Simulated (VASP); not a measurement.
# CeO (Fm-3m) in VASP: single point with LDA+U

Aim: the single point of CeO with LDA+U.

Program: VASP 6.6.1. These are calculated values, not measurements. Logs are shortened: lines on timing, memory, paths and dates and some standing lists are left out, and cuts for length are marked.

**1. The cell of the first run**

Symmetry: Fm-3m, No. 225, cubic system. The conventional cell has a = 4.852 Å, b = 4.852 Å, c = 4.852 Å, α = 90.00°, β = 90.00°, γ = 90.00°. Ce (site symmetry m-3m) has 6 O at 2.43 Å within 3.2 Å. O (site symmetry m-3m) has 6 Ce at 2.43 Å within 3.2 Å.

**2. Single point, LDA+U**

INCAR

```
SYSTEM = CeO
ALGO = Normal
EDIFF = 1E-6
ENCUT = 600
GGA = CA
GGA_COMPAT = .False.
ISIF = 2
ISMEAR = 0
LASPH = .True.
LCHARG = .False.
LDAU = .True.
LDAUJ = 0 0
LDAUL = 3 -1
LDAUPRINT = 1
LDAUTYPE = 2
LDAUU = 2 0
LMAXMIX = 6
LREAL = .False.
LWAVE = .False.
NBANDS = 16
NELM = 200
PREC = Accurate
SIGMA = 0.05
```

KPOINTS

```
k-points
0
Gamma
  7 7 7
  0 0 0
```

POSCAR

```
CeO
1.0
    0.0000000000      2.4259607300      2.4259607300
    2.4259607300      0.0000000000      2.4259607300
    2.4259607300      2.4259607300      0.0000000000
Ce O
1 1
Direct
    0.5000000000      0.5000000000      0.5000000000
    0.0000000000      0.0000000000      0.0000000000
```

Potentials or basis: VASP PAW LDA potentials, release 64 (Ce, O).

The run is started by

```sh
$ cat potpaw_LDA.64/Ce/POTCAR potpaw_LDA.64/O/POTCAR > POTCAR
$ mpirun -np 1 vasp_std > vasp.out
```

OUTCAR:

```text
SYSTEM = CeO
   EDIFF = 1E-6
   ENCUT = 600
   GGA = CA
   ISIF = 2
   ISMEAR = 0
   LASPH = .True.
   LREAL = .False.
   NELM = 200
   PREC = Accurate

 ion  position               nearest neighbor table
   1  0.500  0.500  0.500-   2 2.43   2 2.43   2 2.43   2 2.43   2 2.43   2 2.43
   2  0.000  0.000  0.000-   1 2.43   1 2.43   1 2.43   1 2.43   1 2.43   1 2.43

  LATTYP: Found a face centered cubic cell.
 ALAT       =     4.8519214600

  Lattice vectors:

 A1 = (   0.0000000000,   2.4259607300,   2.4259607300)
 A2 = (   2.4259607300,   0.0000000000,   2.4259607300)
 A3 = (   2.4259607300,   2.4259607300,   0.0000000000)

Analysis of symmetry for initial positions (statically):
=====================================================================
 Subroutine PRICEL returns:
 Original cell was already a primitive cell.

 Routine SETGRP: Setting up the symmetry group for a
 face centered cubic supercell.

 Subroutine GETGRP returns: Found 48 space group operations
 (whereof 48 operations were pure point group operations)
 out of a pool of 48 trial point group operations.

The static configuration has the point symmetry O_h .

Analysis of symmetry for dynamics (positions and initial velocities):
=====================================================================
 Subroutine PRICEL returns:
 Original cell was already a primitive cell.

 Routine SETGRP: Setting up the symmetry group for a
 face centered cubic supercell.

 Subroutine GETGRP returns: Found 48 space group operations
 (whereof 48 operations were pure point group operations)
 out of a pool of 48 trial point group operations.

The dynamic configuration has the point symmetry O_h .

 Subroutine INISYM returns: Found 48 space group operations
 (whereof 48 operations are pure point group operations),
 and found     1 'primitive' translations

----------------------------------------------------------------------------------------

                                     Primitive cell

  volume of cell :      28.5549

  direct lattice vectors                    reciprocal lattice vectors
     0.000000000  2.425960730  2.425960730    -0.206103913  0.206103913  0.206103913
     2.425960730  0.000000000  2.425960730     0.206103913 -0.206103913  0.206103913
     2.425960730  2.425960730  0.000000000     0.206103913  0.206103913 -0.206103913

  length of vectors
     3.430826566  3.430826566  3.430826566     0.356982449  0.356982449  0.356982449

  position of ions in fractional coordinates (direct lattice)
     0.500000000  0.500000000  0.500000000
     0.000000000  0.000000000  0.000000000

  ion indices of the primitive-cell ions
   primitive index   ion index
                 1           1
                 2           2

----------------------------------------------------------------------------------------

 KPOINTS: k-points

[... 78 lines left out ...]
   EFERMI_NEDOS =   21; number of points for ismear=-14 and -15
   IALGO  =     38    algorithm
   IMIX   =      4    mixing-type and parameters
     AMIX     =   0.40;   BMIX     =  1.00
     AMIX_MAG =   1.60;   BMIX_MAG =  1.00
  volume/ion in A,a.u.               =      14.28        96.35
  Fermi-wavevector in a.u.,A,eV,Ry     =   1.403692  2.652594 26.808265  1.970352
  Thomas-Fermi vector in A             =   2.526329
   LORBIT       =      0    0 simple, 1 ext, 2 COOP (PROOUT), +10 PAW based schemes
 LDA+U is selected, type is set to LDAUTYPE =  2
   angular momentum for each species LDAUL =     3   -1
   U (eV)           for each species LDAUU =   2.0  0.0
   J (eV)           for each species LDAUJ =   0.0  0.0
   GGA     = CA    functional components
   LHFCALC =     F    Hartree Fock is set to
   AEXX    =    0.0000 exact exchange contribution
   IVDW    =     0    specifies the selected vdW correction
   LEPSILON=     F    determine dielectric tensor
   LRPA    =     F    only Hartree local field effects (RPA)
 non-spin polarized calculation
 Gauss-broadening in eV      SIGMA  =   0.05
  energy-cutoff  :      600.00
  volume of cell :       28.55
 maximum number of plane-waves:       966
   NGX = 13   NGY = 13   NGZ = 13

atom =   1  type =  1  l = 3

 onsite density matrix

spin component  1

  0.0644  0.0000  0.0266  0.0000  0.0000  0.0000 -0.0000
  0.0000  0.1790  0.0000 -0.0000 -0.0000  0.0000 -0.0000
  0.0266  0.0000  0.0507 -0.0000  0.0000  0.0000  0.0000
  0.0000 -0.0000 -0.0000  0.0850  0.0000  0.0000  0.0000
  0.0000 -0.0000  0.0000  0.0000  0.0507 -0.0000 -0.0266
  0.0000  0.0000  0.0000  0.0000 -0.0000  0.0301  0.0000
 -0.0000 -0.0000  0.0000  0.0000 -0.0266  0.0000  0.0644

spin component  2

  0.0644  0.0000  0.0266  0.0000  0.0000  0.0000 -0.0000
  0.0000  0.1790  0.0000 -0.0000 -0.0000  0.0000 -0.0000
  0.0266  0.0000  0.0507 -0.0000  0.0000  0.0000  0.0000
  0.0000 -0.0000 -0.0000  0.0850  0.0000  0.0000  0.0000
  0.0000 -0.0000  0.0000  0.0000  0.0507 -0.0000 -0.0266
  0.0000  0.0000  0.0000  0.0000 -0.0000  0.0301  0.0000
 -0.0000 -0.0000  0.0000  0.0000 -0.0266  0.0000  0.0644

 occupancies and eigenvectors

  o =  0.0301  v =  0.4477  0.0000 -0.5780 -0.0000  0.5394  0.0022  0.4178  0.0000  0.0000  0.0000  0.0000  0.0000  0.0000  0.0000      0.0000  0.0000  0.0000  0.0000  0.0000  0.0000  0.0000  0.0000  0.0000  0.0000  0.0000  0.0000  0.0000  0.0000
  o =  0.0301  v =  0.0000  0.0000  0.0000  0.0000  0.0000  0.0000  0.0000  0.4477  0.0000 -0.5780 -0.0000  0.5394  0.0022  0.4178      0.0000  0.0000  0.0000  0.0000  0.0000  0.0000  0.0000  0.0000  0.0000  0.0000  0.0000  0.0000  0.0000  0.0000
  o =  0.0301  v = -0.4178  0.0000  0.5394 -0.0000  0.5780 -0.0034  0.4477  0.0000  0.0000  0.0000  0.0000  0.0000  0.0000  0.0000      0.0000  0.0000  0.0000  0.0000  0.0000  0.0000  0.0000  0.0000  0.0000  0.0000  0.0000  0.0000  0.0000  0.0000
  o =  0.0301  v =  0.0000  0.0000  0.0000  0.0000  0.0000  0.0000  0.0000 -0.4178  0.0000  0.5394 -0.0000  0.5780 -0.0034  0.4477      0.0000  0.0000  0.0000  0.0000  0.0000  0.0000  0.0000  0.0000  0.0000  0.0000  0.0000  0.0000  0.0000  0.0000
  o =  0.0301  v =  0.0024  0.0000 -0.0031  0.0000 -0.0008 -1.0000 -0.0006  0.0000  0.0000  0.0000  0.0000  0.0000  0.0000  0.0000      0.0000  0.0000  0.0000  0.0000  0.0000  0.0000  0.0000  0.0000  0.0000  0.0000  0.0000  0.0000  0.0000  0.0000
  o =  0.0301  v =  0.0000  0.0000  0.0000  0.0000  0.0000  0.0000  0.0000  0.0024  0.0000 -0.0031  0.0000 -0.0008 -1.0000 -0.0006      0.0000  0.0000  0.0000  0.0000  0.0000  0.0000  0.0000  0.0000  0.0000  0.0000  0.0000  0.0000  0.0000  0.0000
  o =  0.0850  v =  0.0000  0.0000  0.0000  0.0000  0.0000  0.0000  0.0000 -0.0002 -0.0000 -0.0002 -1.0000 -0.0009 -0.0000  0.0011      0.0000  0.0000  0.0000  0.0000  0.0000  0.0000  0.0000  0.0000  0.0000  0.0000  0.0000  0.0000  0.0000  0.0000
  o =  0.0850  v = -0.0002 -0.0000 -0.0002 -1.0000 -0.0009 -0.0000  0.0011  0.0000  0.0000  0.0000  0.0000  0.0000  0.0000  0.0000      0.0000  0.0000  0.0000  0.0000  0.0000  0.0000  0.0000  0.0000  0.0000  0.0000  0.0000  0.0000  0.0000  0.0000
  o =  0.0850  v =  0.0000  0.0000  0.0000  0.0000  0.0000  0.0000  0.0000 -0.5654 -0.0000 -0.4380 -0.0008  0.4280 -0.0000 -0.5526      0.0000  0.0000  0.0000  0.0000  0.0000  0.0000  0.0000  0.0000  0.0000  0.0000  0.0000  0.0000  0.0000  0.0000
  o =  0.0850  v = -0.5654 -0.0000 -0.4380 -0.0008  0.4280 -0.0000 -0.5526  0.0000  0.0000  0.0000  0.0000  0.0000  0.0000  0.0000      0.0000  0.0000  0.0000  0.0000  0.0000  0.0000  0.0000  0.0000  0.0000  0.0000  0.0000  0.0000  0.0000  0.0000
  o =  0.0850  v =  0.0000  0.0000  0.0000  0.0000  0.0000  0.0000  0.0000  0.5526 -0.0000  0.4280 -0.0013  0.4380  0.0000 -0.5654      0.0000  0.0000  0.0000  0.0000  0.0000  0.0000  0.0000  0.0000  0.0000  0.0000  0.0000  0.0000  0.0000  0.0000
  o =  0.0850  v =  0.5526 -0.0000  0.4280 -0.0013  0.4380  0.0000 -0.5654  0.0000  0.0000  0.0000  0.0000  0.0000  0.0000  0.0000      0.0000  0.0000  0.0000  0.0000  0.0000  0.0000  0.0000  0.0000  0.0000  0.0000  0.0000  0.0000  0.0000  0.0000
  o =  0.1790  v =  0.0000  0.0000  0.0000  0.0000  0.0000  0.0000  0.0000  0.0000  1.0000  0.0000 -0.0000  0.0000  0.0000 -0.0000      0.0000  0.0000  0.0000  0.0000  0.0000  0.0000  0.0000  0.0000  0.0000  0.0000  0.0000  0.0000  0.0000  0.0000
  o =  0.1790  v =  0.0000  1.0000  0.0000 -0.0000  0.0000  0.0000 -0.0000  0.0000  0.0000  0.0000  0.0000  0.0000  0.0000  0.0000      0.0000  0.0000  0.0000  0.0000  0.0000  0.0000  0.0000  0.0000  0.0000  0.0000  0.0000  0.0000  0.0000  0.0000

 number of electron      18.0000001 magnetization

 Free energy of the ion-electron system (eV)
  ---------------------------------------------------
  ext. energy  EPLUGINS =         0.00000000
  ---------------------------------------------------
  free energy    TOTEN  =       -17.62065718 eV

  energy without entropy =      -17.61718995  energy(sigma->0) =      -17.61892356

 E-fermi :  10.8254     XC(G=0): -12.5742

 val. band max:       10.8042920151   @ k =  -0.2857   0.4286   0.1429
 cond. band min:      10.8453333453   @ k =  -0.4286   0.1429   0.0000
 fundamental gap:      0.0410413302
 Fermi energy:        10.8254495999

 k-point     1 :       0.0000    0.0000    0.0000
  band No.  band energies     occupation
      1     -24.5052      2.00000
      2      -8.5962      2.00000
      3      -6.0409      2.00000
      4      -6.0409      2.00000
      5      -6.0409      2.00000
      6       5.7291      2.00000
[... 357 lines left out ...]
      3      -7.9804      2.00000
      4      -7.3765      2.00000
      5      -5.5073      2.00000
      6       4.4474      2.00000
[... 8 lines left out ...]
     15      11.7118      0.00000
     16      12.6444      0.00000

------------------------ aborting loop because EDIFF is reached ----------------------------------------

  FORCE on cell =-STRESS in cart. coord.  units (eV):
  Direction    XX          YY          ZZ          XY          YZ          ZX
  --------------------------------------------------------------------------------------
  -------------------------------------------------------------------------------------
  Total        0.9078226      0.9078226      0.9078226      0.0000000      0.0000000     -0.0000000
  in kB       50.9366366     50.9366366     50.9366366      0.0000000      0.0000000     -0.0000000
  external PRESSURE =      50.9366366 kB  Pullay stress =       0.0000000 kB

 VOLUME and BASIS-vectors are now :
 -----------------------------------------------------------------------------
  energy-cutoff  :      600.00
  volume of cell :       28.55
      direct lattice vectors                 reciprocal lattice vectors
     0.000000000  2.425960730  2.425960730    -0.206103913  0.206103913  0.206103913
     2.425960730  0.000000000  2.425960730     0.206103913 -0.206103913  0.206103913
     2.425960730  2.425960730  0.000000000     0.206103913  0.206103913 -0.206103913

 POSITION                                       TOTAL-FORCE (eV/Angst)
 -----------------------------------------------------------------------------------
      2.42596      2.42596      2.42596        -0.000000      0.000000     -0.000000
      0.00000      0.00000      0.00000         0.000000     -0.000000      0.000000
 -----------------------------------------------------------------------------------
    total drift:                                0.000000      0.000000      0.000000

  FREE ENERGIE OF THE ION-ELECTRON SYSTEM (eV)
  ---------------------------------------------------
  free  energy   TOTEN  =       -17.6206571766 eV

  energy  without entropy=      -17.6171899509  energy(sigma->0) =      -17.61892356
```

Run time: 18 s. Hardware: 1 thread of Intel Xeon 8481C, shared host; peak memory 0.16 GiB.

What came out:

```
Free energy            : -17.6207 eV
Pressure               : 5.1 GPa
Band gap on the k mesh : zero (bands 9 and 10 overlap by 0.04 eV)
```

Levels at points of the mesh, in eV from the Fermi level:
```
           k point  band 5  band 6  band 7  band 8  band 9  band 10  band 11  band 12  band 13  band 14
(0.00, 0.00, 0.00)  -16.87   -5.10   -5.10   -5.10   -0.37     0.66     0.66     0.66     1.02     1.02
```

Eigenvalues of the final occupation matrices:
```tsv
site	spin	trace	eigenvalues
site 1 f	1	0.52	0.03 0.03 0.03 0.09 0.09 0.09 0.18
site 1 f	2	0.52	0.03 0.03 0.03 0.09 0.09 0.09 0.18
```

Caveat: the cell stands under pressure; spin-orbit coupling is left out, which moves the levels of the heavy elements; the run has no spin polarisation; U without spin polarisation on a metal has little footing.

The gap in the log of VASP goes by the Fermi energy; the results here count the filled bands.